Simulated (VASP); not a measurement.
# GaSi7O15 (a cell with a defect) in VASP: further runs

Aim: see how the results for GaSi7O15 (a cell with a defect) move with the level of theory and the settings. Levels: LDA, PBE. Tasks: single point.

Program: VASP 6.6.1. These are calculated values, not measurements. Logs are shortened: lines on timing, memory, paths and dates and some standing lists are left out, and cuts for length are marked.

### 1 The cell of the first run

The cell holds a defect, 23 atoms: a = 8.726 Å, b = 8.726 Å, c = 7.186 Å, α = 65.69°, β = 65.69°, γ = 48.63°.

### 2 Single point, LDA

The input, INCAR:

```
SYSTEM = GaSi7O15
  PREC = Accurate
  ENCUT = 520
  EDIFF = 1E-6
  ISMEAR = -1
  SIGMA = 0.01
  LREAL = .FALSE.
  LASPH = .TRUE.
  NELM = 120
  ALGO = Normal
  ISIF = 2
  LWAVE = .FALSE.
  LCHARG = .FALSE.
  GGA = CA
  NBANDS = 82
  NELECT = 130.0
  GGA_COMPAT = .FALSE.
```

The input, KPOINTS:

```
Automatic mesh
0
Gamma
  1 1 1
  0.25 0.25 0.25
```

The input, POSCAR:

```
GaSi7O15
1.0
    0.0000000000      5.0813926894      7.0944098913
    5.0813926894      0.0000000000      7.0944098913
    5.0813926894      5.0813926894      0.0000000000
Si Ga O
7 1 15
Direct
    0.2421800647      0.2455000340      0.4411301227
    0.7615833833      0.7354707396      0.9587019590
    0.0386969655      0.7014747291      0.1551805310
    0.6826490730      0.0315240132      0.5132935233
    0.4075038556      0.8368942613      0.3588796424
    0.9444512790      0.3174752637      0.8869088584
    0.0085768614      0.0015484777      0.3069658494
    0.4784611826      0.6001367681      0.8289633529
    0.1094063848      0.2312908459      0.6759264894
    0.5661871100      0.7545929422      0.1432464480
    0.9055555274      0.8786473631      0.3175504675
    0.4664944085      0.1849742906      0.4391597234
    0.8694676834      0.7966226781      1.0257421143
    0.2157929356      0.8229551972      0.4020211283
    0.7144049063      0.3836812945      0.9158206419
    0.0496419744      0.1210469411      0.0780552924
    0.5209416533      0.7004762063      0.5560699187
    0.2999153691      0.0845103750      0.3237592471
    0.9339819368      0.5041977548      0.9066532411
    0.2331746842      0.7062068909      1.0085019304
    0.7950317991      0.1396732294      0.4722159559
    0.1034087927      0.4808910032      0.3095639558
    0.6735889918      0.8927876336      0.7423543765
```

Potentials or basis: VASP PAW LDA potentials, release 64 (Si, Ga_d, O).

The run is started by

```bash
$ cat potpaw_LDA.64/Si/POTCAR potpaw_LDA.64/Ga_d/POTCAR potpaw_LDA.64/O/POTCAR > POTCAR
$ mpirun -np 1 vasp_std > vasp.out
```

OUTCAR:

```text
SYSTEM = GaSi7O15
   PREC = Accurate
   ENCUT = 520
   EDIFF = 1E-6
   ISMEAR = -1
   LREAL = .FALSE.
   LASPH = .TRUE.
   NELM = 120
   ISIF = 2
   GGA = CA
   NELECT = 130.0

 ion  position               nearest neighbor table
   1  0.242  0.246  0.441-   9 1.62  18 1.62  22 1.62  12 1.65   5 3.06   4 3.14
   2  0.762  0.735  0.959-  19 1.62  10 1.62  13 1.63  23 1.65   6 3.05   3 3.07   5 3.12
   3  0.039  0.701  0.155-  22 1.60  20 1.61  13 1.62  11 1.76   7 3.05   2 3.07
   4  0.683  0.032  0.513-  12 1.59  23 1.60  21 1.64  11 1.84   7 2.49   1 3.14
   5  0.408  0.837  0.359-  17 1.62  10 1.63  18 1.64  14 1.65   7 2.89   1 3.06   2 3.12
   6  0.944  0.317  0.887-  15 1.62   9 1.63  19 1.63  16 1.64   2 3.05   7 3.09
   7  0.009  0.002  0.307-  16 1.59  14 1.61  21 1.65  11 1.77   4 2.49   5 2.89   3 3.05   6 3.09

   8  0.478  0.600  0.829-  15 1.77  17 1.78  20 1.79
   9  0.109  0.231  0.676-   1 1.62   6 1.63
  10  0.566  0.755  0.143-   2 1.62   5 1.63
  11  0.906  0.879  0.318-   3 1.76   7 1.77   4 1.84
  12  0.466  0.185  0.439-   4 1.59   1 1.65
  13  0.869  0.797  0.026-   3 1.62   2 1.63
  14  0.216  0.823  0.402-   7 1.61   5 1.65
  15  0.714  0.384  0.916-   6 1.62   8 1.77
  16  0.050  0.121  0.078-   7 1.59   6 1.64
  17  0.521  0.700  0.556-   5 1.62   8 1.78
  18  0.300  0.085  0.324-   1 1.62   5 1.64
  19  0.934  0.504  0.907-   2 1.62   6 1.63
  20  0.233  0.706  0.009-   3 1.61   8 1.79
  21  0.795  0.140  0.472-   4 1.64   7 1.65
  22  0.103  0.481  0.310-   3 1.60   1 1.62
  23  0.674  0.893  0.742-   4 1.60   2 1.65

  LATTYP: Found a body centered tetragonal cell.
 ALAT       =     7.1861744571
 C/A-ratio  =     1.9744608021

  Lattice vectors:

 A1 = (  -5.0813926894,   0.0000000000,   7.0944098913)
 A2 = (   5.0813926894,   0.0000000000,   7.0944098913)
 A3 = (   0.0000000000,   5.0813926894,  -7.0944098913)

Analysis of symmetry for initial positions (statically):
=====================================================================
 Subroutine PRICEL returns:
 Original cell was already a primitive cell.

 Routine SETGRP: Setting up the symmetry group for a
 body centered tetragonal supercell.

 Subroutine GETGRP returns: Found  1 space group operations
 (whereof  1 operations were pure point group operations)
 out of a pool of 16 trial point group operations.

The static configuration has the point symmetry C_1 .

Analysis of symmetry for dynamics (positions and initial velocities):
=====================================================================
 Subroutine PRICEL returns:
 Original cell was already a primitive cell.

 Routine SETGRP: Setting up the symmetry group for a
 body centered tetragonal supercell.

 Subroutine GETGRP returns: Found  1 space group operations
 (whereof  1 operations were pure point group operations)
 out of a pool of 16 trial point group operations.

The dynamic configuration has the point symmetry C_1 .

 Subroutine INISYM returns: Found  1 space group operations
 (whereof  1 operations are pure point group operations),
 and found     1 'primitive' translations

----------------------------------------------------------------------------------------

                                     Primitive cell

  volume of cell :     366.3632

  direct lattice vectors                    reciprocal lattice vectors
     0.000000000  5.081392689  7.094409891    -0.098398221  0.098398221  0.070478025
     5.081392689  0.000000000  7.094409891     0.098398221 -0.098398221  0.070478025
     5.081392689  5.081392689  0.000000000     0.098398221  0.098398221 -0.070478025

  length of vectors
     8.726465686  8.726465686  7.186174457     0.155985806  0.155985806  0.155985806

  position of ions in fractional coordinates (direct lattice)
     0.242180065  0.245500034  0.441130123
     0.761583383  0.735470740  0.958701959
     0.038696966  0.701474729  0.155180531
     0.682649073  0.031524013  0.513293523
     0.407503856  0.836894261  0.358879642
     0.944451279  0.317475264  0.886908858
[... 15 lines left out ...]
     0.103408793  0.480891003  0.309563956
     0.673588992  0.892787634  0.742354377

  ion indices of the primitive-cell ions
   primitive index   ion index
                 1           1
                 2           2
                 3           3
                 4           4
                 5           5
                 6           6
[... 15 lines left out ...]
                22          22
                23          23

----------------------------------------------------------------------------------------

 KPOINTS: Automatic mesh

Automatic generation of k-mesh.
 Grid dimensions read from file:
 generate k-points for:    1    1    1

 Generating k-lattice:

  Cartesian coordinates                     Fractional coordinates (reciprocal lattice)
    -0.098398221  0.098398221  0.070478025     1.000000000  0.000000000  0.000000000
[... 48 lines left out ...]
   PSTRESS=    0.0 pullay stress
   NELECT =     130.0000    total number of electrons
   NUPDOWN=      -1.0000    fix difference up-down
   EMIN   =  10.00;   EMAX   =-10.00  energy-range for DOS
   EFERMI =   0.00;   METHOD = LEGACY
   ISMEAR =    -1;   SIGMA  =   0.01  broadening in eV -4-tet -1-fermi 0-gaus
   EFERMI_NEDOS =   21; number of points for ismear=-14 and -15
   IALGO  =     38    algorithm
   IMIX   =      4    mixing-type and parameters
     AMIX     =   0.40;   BMIX     =  1.00
     AMIX_MAG =   1.60;   BMIX_MAG =  1.00
  volume/ion in A,a.u.               =      15.93       107.49
  Fermi-wavevector in a.u.,A,eV,Ry     =   1.159005  2.190202 18.276609  1.343293
  Thomas-Fermi vector in A             =   2.295602
   LORBIT       =      0    0 simple, 1 ext, 2 COOP (PROOUT), +10 PAW based schemes
   GGA     = CA    functional components
   LHFCALC =     F    Hartree Fock is set to
   AEXX    =    0.0000 exact exchange contribution
   IVDW    =     0    specifies the selected vdW correction
   LEPSILON=     F    determine dielectric tensor
   LRPA    =     F    only Hartree local field effects (RPA)
 non-spin polarized calculation
  energy-cutoff  :      520.00
  volume of cell :      366.36
 maximum number of plane-waves:      9873
 NGX is ok and might be reduce to    70

 number of electron     130.0000004 magnetization

 Free energy of the ion-electron system (eV)
  ---------------------------------------------------
  ext. energy  EPLUGINS =         0.00000000
  ---------------------------------------------------
  free energy    TOTEN  =      -192.49829152 eV

  energy without entropy =     -192.49829152  energy(sigma->0) =     -192.49829152

 E-fermi :  -0.6591     XC(G=0):  -8.4931

 val. band max:       -0.9273244497   @ k =   0.0000   0.2500   0.0000
 cond. band min:       3.6307785183   @ k =   0.0000   0.2500   0.0000
 fundamental gap:      4.5581029680
 Fermi energy:        -0.6591395954

 k-point     1 :       0.2500    0.2500    0.2500
  band No.  band energies     occupation
      1     -20.4797      2.00000
      2     -19.4222      2.00000
      3     -19.1930      2.00000
      4     -18.9977      2.00000
      5     -18.8098      2.00000
      6     -18.6779      2.00000
[... 69 lines left out ...]
     76       8.2231      0.00000
     77       8.3468      0.00000

 k-point     2 :       0.2500    0.0000    0.0000
  band No.  band energies     occupation
      1     -20.4800      2.00000
      2     -19.4150      2.00000
      3     -19.1910      2.00000
      4     -19.0374      2.00000
      5     -18.7882      2.00000
      6     -18.6607      2.00000
[... 69 lines left out ...]
     76       8.2248      0.00000
     77       8.3031      0.00000

 k-point     3 :       0.0000    0.0000   -0.2500
  band No.  band energies     occupation
      1     -20.4803      2.00000
      2     -19.4128      2.00000
      3     -19.1726      2.00000
      4     -19.0612      2.00000
      5     -18.7890      2.00000
      6     -18.6596      2.00000
[... 69 lines left out ...]
     76       8.1160      0.00000
     77       8.3107      0.00000

 k-point     4 :       0.0000    0.2500    0.0000
  band No.  band energies     occupation
      1     -20.4818      2.00000
      2     -19.4041      2.00000
      3     -19.1937      2.00000
      4     -19.0268      2.00000
      5     -18.8024      2.00000
      6     -18.6734      2.00000
[... 69 lines left out ...]
     76       8.1580      0.00000
     77       8.2325      0.00000
 [bands above 77 left out]

------------------------ aborting loop because EDIFF is reached ----------------------------------------

  FORCE on cell =-STRESS in cart. coord.  units (eV):
  Direction    XX          YY          ZZ          XY          YZ          ZX
  --------------------------------------------------------------------------------------
  -------------------------------------------------------------------------------------
  Total      -23.7585834    -18.7253236    -15.9006916      0.0350948      0.6846097      4.8557726
  in kB     -103.9009062    -81.8894820    -69.5368172      0.1534763      2.9939315     21.2352382
  external PRESSURE =     -85.1090685 kB  Pullay stress =       0.0000000 kB

 VOLUME and BASIS-vectors are now :
 -----------------------------------------------------------------------------
  energy-cutoff  :      520.00
  volume of cell :      366.36
      direct lattice vectors                 reciprocal lattice vectors
     0.000000000  5.081392689  7.094409891    -0.098398221  0.098398221  0.070478025
     5.081392689  0.000000000  7.094409891     0.098398221 -0.098398221  0.070478025
     5.081392689  5.081392689  0.000000000     0.098398221  0.098398221 -0.070478025

 POSITION                                       TOTAL-FORCE (eV/Angst)
 -----------------------------------------------------------------------------------
      3.48904      3.47217      3.45980        -0.026418     -0.037281     -0.004442
      8.60876      8.74145     10.62072         0.001684     -0.029964     -0.027145
      4.35300      0.98517      5.25108         0.075241     -0.043965     -0.013590
      2.76843      6.07705      5.06664         0.037893     -0.024434     -0.000064
      6.07620      3.89430      8.82827        -0.056258     -0.071191     -0.006691
      6.11995      9.30586      8.95262        -0.041003      0.106459      0.034234
[... 15 lines left out ...]
      4.01661      2.09848      4.14526        -0.048881      0.090690      0.168411
      8.30880      7.19496     11.11252        -0.098555      0.132453      0.175857
 -----------------------------------------------------------------------------------
    total drift:                               -0.000713     -0.000031      0.000739

  FREE ENERGIE OF THE ION-ELECTRON SYSTEM (eV)
  ---------------------------------------------------
  free  energy   TOTEN  =      -192.4982915155 eV

  energy  without entropy=     -192.4982915155  energy(sigma->0) =     -192.49829152
```

Wall time 5.6 min (1 thread of Intel Xeon (Emerald Rapids), shared host); peak memory 0.47 GiB.

Results:

| Item | Value |
| --- | --- |
| Free energy | -192.4983 eV |
| Largest force | 0.686 eV/Å |

Forces in eV/Å, atoms in the order of the input:
```
Si  -0.026 -0.037 -0.004
Si   0.002 -0.030 -0.027
Si   0.075 -0.044 -0.014
Si   0.038 -0.024  0.000
Si  -0.056 -0.071 -0.007
Si  -0.041  0.106  0.034
Si  -0.054  0.035 -0.004
Ga   0.034  0.031  0.099
O    0.132 -0.090  0.187
O    0.179  0.112  0.261
O    0.032  0.034  0.193
O   -0.070  0.130 -0.279
O   -0.157  0.239 -0.248
O    0.086 -0.300  0.411
O    0.107 -0.200  0.348
O    0.174 -0.146 -0.204
O    0.245 -0.091 -0.284
O    0.106  0.338 -0.122
O    0.138 -0.236 -0.288
O   -0.190  0.059 -0.077
O   -0.606 -0.037 -0.320
O   -0.049  0.091  0.168
O   -0.099  0.132  0.176
```

Caveat: the cell carries a net charge on a neutralising background, which shifts energy and pressure; the cell is charged against a uniform background, so pressure and absolute levels hang on convention.

### 3 Single point, PBE

The input, INCAR:

```
SYSTEM = GaSi7O15
ALGO = Normal ; EDIFF = 1E-6
ENCUT = 520 ; GGA = PE
GGA_COMPAT = .FALSE. ; ISIF = 2
ISMEAR = 0 ; LASPH = .TRUE.
LCHARG = .TRUE. ; LELF = .TRUE.
LREAL = .FALSE. ; LVHAR = .TRUE.
LWAVE = .FALSE. ; NBANDS = 82
NELECT = 132.0 ; NELM = 120
PREC = Accurate ; SIGMA = 0.01
```

KPOINTS is that of step 2.

The input, POSCAR:

```
GaSi7O15
1.0
    0.0000000000      5.0813926900      7.0944098900
    5.0813926900      0.0000000000      7.0944098900
    5.0813926900      5.0813926900      0.0000000000
Si Ga O
7 1 15
Direct
    0.2458028216      0.2569978563      0.4961464952
    0.7297012162      0.7734343617      0.9929808490
    0.1218513642      0.6290806104      0.1061570557
    0.6191818823      0.1597178590      0.6143819468
    0.3943858695      0.8580621731      0.3852279900
    0.8801392546      0.3601761941      0.8880794662
    0.0187690637     -0.0078143003      0.2570311821
    0.5311679448      0.4351182685      0.7341539564
    0.0177250064      0.3575472169      0.6496753423
    0.4950490758      0.8929180056      0.1342539481
    1.1000487488      0.7793326609      0.2111578516
    0.3932667196      0.2508428537      0.5858315956
    0.8815408896      0.7334972740      1.1087559059
    0.1629866445      0.9297487470      0.4000750175
    0.6859497745      0.3703718859      0.9054669376
    0.0374196899      0.1465825676      0.0381828894
    0.5492435289      0.6228097623      0.4935279567
    0.3547011504      0.0204944149      0.4882631098
    0.8106515123      0.5554423544      0.9621388006
    0.2582778984      0.6074889417      0.8756440129
    0.7778274359      0.1171934160      0.3848403297
    0.2189665448      0.3998021941      0.2635874228
    0.7224430258      0.9264486980      0.7652948157
```

Potentials or basis: VASP PAW PBE potentials, release 64 (Si, Ga_d, O).

The run is started by

```bash
$ cat potpaw_PBE.64/Si/POTCAR potpaw_PBE.64/Ga_d/POTCAR potpaw_PBE.64/O/POTCAR > POTCAR
$ mpirun -np 1 vasp_std > vasp.out
```

Run time: 4 min. Hardware: 1 thread of Intel Xeon (Emerald Rapids), shared host; peak memory 0.63 GiB.

It converged, with:

```yaml
Free_energy: -173.1222 eV
Largest_force: 0.081 eV/Å
```

Forces on the atoms (eV/Å):
```
Si  -0.009 -0.011 -0.016
Si   0.002  0.003 -0.016
Si   0.072  0.027 -0.018
Si   0.009 -0.015  0.040
Si   0.035 -0.048  0.031
Si   0.019  0.042  0.066
Si  -0.013  0.015 -0.020
Ga  -0.038 -0.013 -0.019
O    0.007  0.011 -0.001
O    0.002  0.005 -0.009
O   -0.008 -0.025  0.004
O    0.011  0.005  0.000
O   -0.023  0.016  0.005
O   -0.003  0.020  0.014
O   -0.006 -0.031 -0.055
O   -0.004 -0.012  0.002
O   -0.012  0.061 -0.028
O   -0.006 -0.001  0.000
O   -0.022 -0.027 -0.014
O   -0.047 -0.014  0.024
O    0.007 -0.010 -0.007
O    0.010 -0.014  0.012
O    0.017  0.014  0.004
```

Levels at points of the mesh, in eV from the Fermi level:
| k point | band 63 | band 64 | band 65 | band 66 | band 67 | band 68 | band 69 | band 70 |
| --- | --- | --- | --- | --- | --- | --- | --- | --- |
| (0.25, 0.25, 0.25) | -1.11 | -0.81 | -0.76 | -0.11 | 5.06 | 5.74 | 6.15 | 6.57 |

Caveat: the cell carries a net charge on a neutralising background, which shifts energy and pressure; the cell is charged against a uniform background, so pressure and absolute levels hang on convention.

### 4 Single point, PBE

The input, INCAR:

```
SYSTEM = GaSi7O15
  PREC = Accurate
  ENCUT = 520
  EDIFF = 1E-6
  ISMEAR = 0
  SIGMA = 0.01
  LREAL = .False.
  LASPH = .True.
  NELM = 120
  ALGO = Normal
  ISIF = 2
  LWAVE = .False.
  LCHARG = .True.
  GGA = PE
  LELF = .True.
  LVHAR = .True.
  NBANDS = 82
  NELECT = 130.0
  GGA_COMPAT = .False.
```

KPOINTS is that of step 3.

The input, POSCAR:

```
GaSi7O15
1.0
    0.0000000000      5.0813926894      7.0944098913
    5.0813926894      0.0000000000      7.0944098913
    5.0813926894      5.0813926894      0.0000000000
Si Ga O
7 1 15
Direct
    0.2421800647      0.2455000340      0.4411301227
    0.7615833833      0.7354707396      0.9587019590
    0.0386969655      0.7014747291      0.1551805310
    0.6826490730      0.0315240132      0.5132935233
    0.4075038556      0.8368942613      0.3588796424
    0.9444512790      0.3174752637      0.8869088584
    0.0085768614      0.0015484777      0.3069658494
    0.4784611826      0.6001367681      0.8289633529
    0.1094063848      0.2312908459      0.6759264894
    0.5661871100      0.7545929422      0.1432464480
    0.9055555274      0.8786473631      0.3175504675
    0.4664944085      0.1849742906      0.4391597234
    0.8694676834      0.7966226781      1.0257421143
    0.2157929356      0.8229551972      0.4020211283
    0.7144049063      0.3836812945      0.9158206419
    0.0496419744      0.1210469411      0.0780552924
    0.5209416533      0.7004762063      0.5560699187
    0.2999153691      0.0845103750      0.3237592471
    0.9339819368      0.5041977548      0.9066532411
    0.2331746842      0.7062068909      1.0085019304
    0.7950317991      0.1396732294      0.4722159559
    0.1034087927      0.4808910032      0.3095639558
    0.6735889918      0.8927876336      0.7423543765
```

The run is started by

```bash
$ cat potpaw_PBE.64/Si/POTCAR potpaw_PBE.64/Ga_d/POTCAR potpaw_PBE.64/O/POTCAR > POTCAR
$ mpirun -np 1 vasp_std > vasp.out
```

It took 5.7 min on 1 thread of AMD EPYC (Zen 3), shared host; peak memory 0.6 GiB.

It converged, with:

- Free energy: -176.1983 eV
- Largest force: 0.075 eV/Å

Forces in eV/Å, atoms in the order of the input:
```
Si  -0.004 -0.032  0.010
Si   0.033 -0.014  0.002
Si   0.039 -0.030 -0.018
Si   0.005 -0.019 -0.038
Si  -0.063 -0.013  0.003
Si  -0.043  0.057  0.022
Si  -0.034  0.008  0.010
Ga   0.014 -0.031 -0.020
O    0.009 -0.008  0.011
O    0.030  0.018  0.028
O   -0.010 -0.010 -0.007
O   -0.006 -0.016 -0.031
O   -0.013  0.002 -0.009
O    0.002  0.007  0.005
O    0.011 -0.007 -0.015
O    0.011 -0.013 -0.011
O    0.027  0.037 -0.019
O   -0.001  0.017 -0.004
O   -0.012 -0.002  0.003
O   -0.028  0.018  0.037
O    0.039  0.004  0.040
O    0.003  0.018  0.012
O   -0.009  0.010 -0.011
```

Levels at points of the mesh, in eV from the Fermi level:
```tsv
k point	band 61	band 62	band 63	band 64	band 65	band 66	band 67	band 68	band 69	band 70
(0.25, 0.25, 0.25)	-0.40	-0.35	-0.33	-0.20	-0.10	4.63	6.29	6.58	7.50	8.10
```

Caveat: the cell carries a net charge on a neutralising background, which shifts energy and pressure; the cell is charged against a uniform background, so pressure and absolute levels hang on convention.
